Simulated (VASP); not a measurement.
Crystal: B.

```
CELL_PARAMETERS angstrom
1.88551 0.00000 0.00000
0.00000 1.88551 0.00000
0.00000 0.00000 1.88551
ATOMIC_POSITIONS crystal
B 0.00000 0.00000 0.00000
```

Base run:

| Quantity | Value |
| --- | --- |
| Program | VASP 6.6.1 |
| Functional | PBE |
| Potentials or basis | VASP PAW PBE potentials, release 64 (B) |
| Cutoff | 520 eV |
| k mesh | 25 × 25 × 25 |
| Occupations | fermi-dirac, width 0.05 eV |
| Spin | no spin polarisation |

Its results: pressure -0.3 GPa.

Task: After a change of settings the same cell gave: pressure 3.5 GPa. Which change was it?
A. k mesh from 25 × 25 × 25 to 9 × 9 × 9; further incar settings from ALGO = Normal; EDIFF = 1e-08; NBANDS = 8 to ALGO = Normal; EDIFF = 1e-06; NBANDS = 8
B. k mesh from 25 × 25 × 25 to 14 × 14 × 14
C. k mesh from 25 × 25 × 25 to 5 × 5 × 5
D. k mesh from 25 × 25 × 25 to 9 × 9 × 9

Result: C.

Caveats: some runs use coarse meshes.

Cost: 7 timed runs behind this needed 1.2 to 6.4 s of wall time each (median 1.7 s), on one MPI rank of Intel Xeon Platinum 8559C (Emerald Rapids). Launch command: `mpirun -np 1 vasp_std > vasp.out`. The hosts were shared with other jobs, which can slow a run.
